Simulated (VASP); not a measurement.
# Al6O in VASP: further runs, part 2 of 2

VASP 6.6.1.

### 3 Single point, PBE

This run uses another cell than the first one, of 20.36 Å³/atom.

Contents of INCAR:

```
SYSTEM = Al6O
ALGO = Normal
EDIFF = 1E-6
ENCUT = 600
GGA = PE
GGA_COMPAT = .FALSE.
ISIF = 2
ISMEAR = 0
LASPH = .TRUE.
LCHARG = .TRUE.
LELF = .TRUE.
LREAL = .FALSE.
LVHAR = .TRUE.
LWAVE = .FALSE.
NBANDS = 21
NELM = 120
PREC = Accurate
SIGMA = 0.2
```

Contents of KPOINTS:

```
k-points
0
G
  4 4 4
  0 0 0
```

Contents of POSCAR:

```
Al6O
1.0
    3.9237462079      2.2653759308      2.6724608029
   -3.9237462079      2.2653759308      2.6724608029
    0.0000000000     -4.5307518572      2.6724608067
Al O
6 1
Direct
    0.3369993331      0.6630006669      0.0000000000
    0.0000000000      0.3369993331      0.6630006669
    0.6630006669      0.0000000000      0.3369993331
    0.6630006669      0.3369993331      0.0000000000
    0.0000000000      0.6630006669      0.3369993331
    0.3369993331      0.0000000000      0.6630006669
    0.5000000000      0.5000000000      0.5000000000
```

Potentials or basis: VASP PAW PBE potentials, release 64 (Al, O).

On the command line:

```bash
cat potpaw_PBE.64/Al/POTCAR potpaw_PBE.64/O/POTCAR > POTCAR
mpirun -np 1 vasp_std > vasp.out
```

OUTCAR:

```text
SYSTEM = Al6O
   EDIFF = 1E-6
   ENCUT = 600
   GGA = PE
   ISIF = 2
   ISMEAR = 0
   LASPH = .TRUE.
   LREAL = .FALSE.
   NELM = 120
   PREC = Accurate

 ion  position               nearest neighbor table
   1  0.337  0.663  0.000-   4 2.56   5 2.64   6 2.64   3 2.67   2 2.67
   2  0.000  0.337  0.663-   5 2.56   4 2.64   6 2.64   3 2.67   1 2.67
   3  0.663  0.000  0.337-   6 2.56   4 2.64   5 2.64   2 2.67   1 2.67
   4  0.663  0.337  0.000-   1 2.56   2 2.64   3 2.64   5 2.67   6 2.67
   5  0.000  0.663  0.337-   2 2.56   1 2.64   3 2.64   6 2.67   4 2.67
   6  0.337  0.000  0.663-   3 2.56   1 2.64   2 2.64   5 2.67   4 2.67
   7  0.500  0.500  0.500-

  LATTYP: Found a trigonal (rhomboedric) cell.
 ALAT       =     5.2602052389
 COS(alpha) =    -0.1128238752

  Lattice vectors:

 A1 = (   3.9237462079,   2.2653759308,   2.6724608029)
 A2 = (  -3.9237462079,   2.2653759308,   2.6724608029)
 A3 = (   0.0000000000,  -4.5307518572,   2.6724608067)

Analysis of symmetry for initial positions (statically):
=====================================================================
 Subroutine PRICEL returns:
 Original cell was already a primitive cell.

 Routine SETGRP: Setting up the symmetry group for a
 trigonal (rhombohedral) supercell.

 Subroutine GETGRP returns: Found 12 space group operations
 (whereof 12 operations were pure point group operations)
 out of a pool of 12 trial point group operations.

The static configuration has the point symmetry D_3d.

Analysis of symmetry for dynamics (positions and initial velocities):
=====================================================================
 Subroutine PRICEL returns:
 Original cell was already a primitive cell.

 Routine SETGRP: Setting up the symmetry group for a
[... 122 lines left out ...]
   IMIX   =      4    mixing-type and parameters
     AMIX     =   0.40;   BMIX     =  1.00
     AMIX_MAG =   1.60;   BMIX_MAG =  1.00
  volume/ion in A,a.u.               =      20.36       137.40
  Fermi-wavevector in a.u.,A,eV,Ry     =   0.904018  1.708347 11.119354  0.817249
  Thomas-Fermi vector in A             =   2.027415
   LORBIT       =      0    0 simple, 1 ext, 2 COOP (PROOUT), +10 PAW based schemes
   GGA     = PE    functional components
   LHFCALC =     F    Hartree Fock is set to
   AEXX    =    0.0000 exact exchange contribution
   IVDW    =     0    specifies the selected vdW correction
   LEPSILON=     F    determine dielectric tensor
   LRPA    =     F    only Hartree local field effects (RPA)
 non-spin polarized calculation
 Gauss-broadening in eV      SIGMA  =   0.20
  energy-cutoff  :      600.00
  volume of cell :      142.53
 maximum number of plane-waves:      4787
   NGX = 21   NGY = 21   NGZ = 21

 number of electron      23.9999995 magnetization

 Free energy of the ion-electron system (eV)
  ---------------------------------------------------
  ext. energy  EPLUGINS =         0.00000000
  ---------------------------------------------------
  free energy    TOTEN  =       -24.56703116 eV

  energy without entropy =      -24.50947036  energy(sigma->0) =      -24.53825076

 E-fermi :   4.4356     XC(G=0):  -8.9993

 val. band max:        4.3864197550   @ k =   0.5000   0.5000  -0.0000
 cond. band min:       4.4585711145   @ k =   0.5000   0.5000   0.2500
 fundamental gap:      0.0721513595
 Fermi energy:         4.4355718068

 k-point     1 :       0.0000    0.0000    0.0000
  band No.  band energies     occupation
      1     -11.9137      2.00000
      2      -4.1432      2.00000
      3      -0.4015      2.00000
      4      -0.4015      2.00000
      5       0.0353      2.00000
      6       0.0353      2.00000
[... 301 lines left out ...]
     20       9.5378      0.00000
     21       9.7702      0.00000

------------------------ aborting loop because EDIFF is reached ----------------------------------------

  FORCE on cell =-STRESS in cart. coord.  units (eV):
  Direction    XX          YY          ZZ          XY          YZ          ZX
  --------------------------------------------------------------------------------------
  -------------------------------------------------------------------------------------
  Total       -0.3104495     -0.3104495     -0.3186972      0.0000000     -0.0000000      0.0000000
  in kB       -3.4897775     -3.4897775     -3.5824899      0.0000000     -0.0000000      0.0000000
  external PRESSURE =      -3.5206816 kB  Pullay stress =       0.0000000 kB

 VOLUME and BASIS-vectors are now :
 -----------------------------------------------------------------------------
  energy-cutoff  :      600.00
  volume of cell :      142.53
      direct lattice vectors                 reciprocal lattice vectors
     3.923746208  2.265375931  2.672460803     0.127429241  0.073571306  0.124728989
    -3.923746208  2.265375931  2.672460803    -0.127429241  0.073571306  0.124728989
     0.000000000 -4.530751857  2.672460807     0.000000000 -0.147142613  0.124728989

 POSITION                                       TOTAL-FORCE (eV/Angst)
 -----------------------------------------------------------------------------------
     -1.27915      2.26538      2.67246         0.011085     -0.000000     -0.000000
     -1.32230     -2.24046      2.67246        -0.005543      0.009600     -0.000000
      2.60145     -0.02491      2.67246        -0.005543     -0.009600      0.000000
      1.27915      2.26538      2.67246        -0.011085      0.000000      0.000000
     -2.60145     -0.02491      2.67246         0.005543     -0.009600      0.000000
      1.32230     -2.24046      2.67246         0.005543      0.009600     -0.000000
      0.00000      0.00000      4.00869         0.000000     -0.000000      0.000000
 -----------------------------------------------------------------------------------
    total drift:                                0.000000      0.000000     -0.000000

  FREE ENERGIE OF THE ION-ELECTRON SYSTEM (eV)
  ---------------------------------------------------
  free  energy   TOTEN  =       -24.5670311563 eV

  energy  without entropy=      -24.5094703609  energy(sigma->0) =      -24.53825076
```

OSZICAR:

```text
N       E                     dE             d eps       ncg     rms          rms(c)
DAV:   1     0.624607346504E+02    0.62461E+02   -0.99127E+03   546   0.104E+03
DAV:   2    -0.169312636914E+02   -0.79392E+02   -0.74107E+02   669   0.144E+02
DAV:   3    -0.263808282116E+02   -0.94496E+01   -0.91745E+01   685   0.461E+01
DAV:   4    -0.265776585330E+02   -0.19683E+00   -0.19657E+00   651   0.750E+00
DAV:   5    -0.265807861544E+02   -0.31276E-02   -0.31274E-02   694   0.108E+00    0.916E+00
DAV:   6    -0.272148379236E+02   -0.63405E+00   -0.18868E+01   693   0.306E+01    0.171E+01
DAV:   7    -0.247356934641E+02    0.24791E+01   -0.30299E+01   759   0.141E+01    0.295E+00
DAV:   8    -0.246147798083E+02    0.12091E+00   -0.10675E+00   561   0.538E+00    0.165E+00
DAV:   9    -0.245936750285E+02    0.21105E-01   -0.67293E-01   762   0.391E+00    0.157E+00
DAV:  10    -0.245681527278E+02    0.25522E-01   -0.27238E-01   738   0.217E+00    0.375E-01
DAV:  11    -0.245668566308E+02    0.12961E-02   -0.18428E-02   602   0.674E-01    0.129E-01
DAV:  12    -0.245670239215E+02   -0.16729E-03   -0.29464E-03   691   0.278E-01    0.341E-02
DAV:  13    -0.245670336400E+02   -0.97185E-05   -0.62568E-05   641   0.448E-02    0.261E-02
DAV:  14    -0.245670318063E+02    0.18337E-05   -0.15540E-05   649   0.218E-02    0.123E-02
DAV:  15    -0.245670313767E+02    0.42956E-06   -0.17573E-05   652   0.206E-02    0.532E-03
DAV:  16    -0.245670311563E+02    0.22036E-06   -0.12923E-06   419   0.782E-03
   1 F= -.24567031E+02 E0= -.24538251E+02  d E =-.575608E-01
```

Wall time 37 s (1 thread of Intel Xeon (Emerald Rapids), shared host); peak memory 0.27 GiB.

What came out:

```
Free energy            : -24.5670 eV
Pressure               : -0.4 GPa
Largest force          : 0.011 eV/Å
Band gap on the k mesh : zero (bands 12 and 13 overlap by 1.06 eV)
```

Forces in eV/Å, atoms in the order of the input:
```
Al   0.011  0.000  0.000
Al  -0.006  0.010  0.000
Al  -0.006 -0.010  0.000
Al  -0.011  0.000  0.000
Al   0.006 -0.010  0.000
Al   0.006  0.010  0.000
O    0.000  0.000  0.000
```

### 4 Single point, PBE

This run uses another cell than the first one, of 16.06 Å³/atom.

Contents of INCAR:

```
PREC = Accurate
ENCUT = 600
EDIFF = 1E-6
ISMEAR = 0
SIGMA = 0.2
LREAL = False
LASPH = True
NELM = 120
ALGO = Normal
ISIF = 2
LWAVE = False
LCHARG = False
GGA = PE
NBANDS = 21
GGA_COMPAT = False
```

Contents of KPOINTS:

```
Automatic mesh
0
Gamma
  4 4 4
```

Contents of POSCAR:

```
Al6O
1.0
    2.7739820950      1.6015593108      4.2185643680
   -2.7739820950      1.6015593108      4.2185643680
    0.0000000000     -3.2031186170      4.2185643697
Al O
6 1
Direct
    0.6436760321      0.6436760321      0.6436760321
    0.6436844555      1.1436870431      0.6436844555
    0.6436844555      0.6436844555      1.1436870431
    1.1436870431      0.6436844555      0.6436844555
    0.2900923062      0.2900923062      0.2900923062
    1.0003195413      1.0003195413      1.0003195413
    0.1455058764      0.1455058764      0.1455058764
```

On the command line:

```bash
cat potpaw_PBE.64/Al/POTCAR potpaw_PBE.64/O/POTCAR > POTCAR
mpirun -np 1 vasp_std > vasp.out
```

Run time: 39 s. Hardware: 1 thread of Intel Xeon (Emerald Rapids), shared host; peak memory 0.25 GiB.

The run converged. Its results:

```
Free energy            : -29.0968 eV
Pressure               : -0.1 GPa
Largest force          : 0.040 eV/Å
Band gap on the k mesh : zero (bands 12 and 13 overlap by 2.83 eV)
```

Forces on the atoms (eV/Å):
```
Al   0.000  0.000  0.003
Al   0.002 -0.001  0.004
Al   0.000  0.003  0.004
Al  -0.002 -0.001  0.004
Al   0.000  0.000  0.035
Al   0.000  0.000 -0.040
O    0.000  0.000 -0.011
```

Stress tensor (GPa, compression positive):
```
-0.08  0.00  0.00
 0.00 -0.08  0.00
 0.00  0.00 -0.22
```

Levels at points of the mesh, in eV from the Fermi level:
| k point | band 8 | band 9 | band 10 | band 11 | band 12 | band 13 | band 14 | band 15 | band 16 | band 17 |
| --- | --- | --- | --- | --- | --- | --- | --- | --- | --- | --- |
| (0.00, 0.00, 0.00) | -3.16 | -3.08 | -2.90 | -2.04 | -2.04 | -1.75 | -0.29 | -0.29 | 1.43 | 1.43 |
| (0.50, 0.00, 0.00) | -3.69 | -3.50 | -1.93 | -1.66 | -1.37 | 0.52 | 1.61 | 1.68 | 2.46 | 2.89 |
| (0.50, 0.50, 0.00) | -3.90 | -3.03 | -2.87 | 0.98 | 1.08 | 1.12 | 1.70 | 2.20 | 2.41 | 3.15 |
| (0.50, 0.50, 0.50) | -4.09 | -4.09 | -1.29 | -1.05 | -1.05 | 1.70 | 1.70 | 1.93 | 1.93 | 2.52 |

### 5 Summary

```csv
cell,gap on the mesh (eV),pressure (GPa),largest force (eV/Å)
"a = 5.235 Å, angles 95.6°, 7 atoms, atomic positions A",none,0.4,0.07
"a = 5.260 Å, angles 96.5°, 7 atoms, atomic positions B",none,-0.4,0.01
"a = 5.297 Å, angles 63.2°, 7 atoms, atomic positions C",none,-0.1,0.04
```

Alike in all rows: task single point; level PBE; potentials or basis VASP PAW PBE potentials, release 64 (Al, O); no spin polarisation; k mesh 4 × 4 × 4; cutoff (eV) 600; smearing gaussian 0.2 eV.

Total energies depend on the potentials used, so only differences within one code and one set of settings carry meaning.

The gap in the log of VASP goes by the Fermi energy; the results here count the filled bands.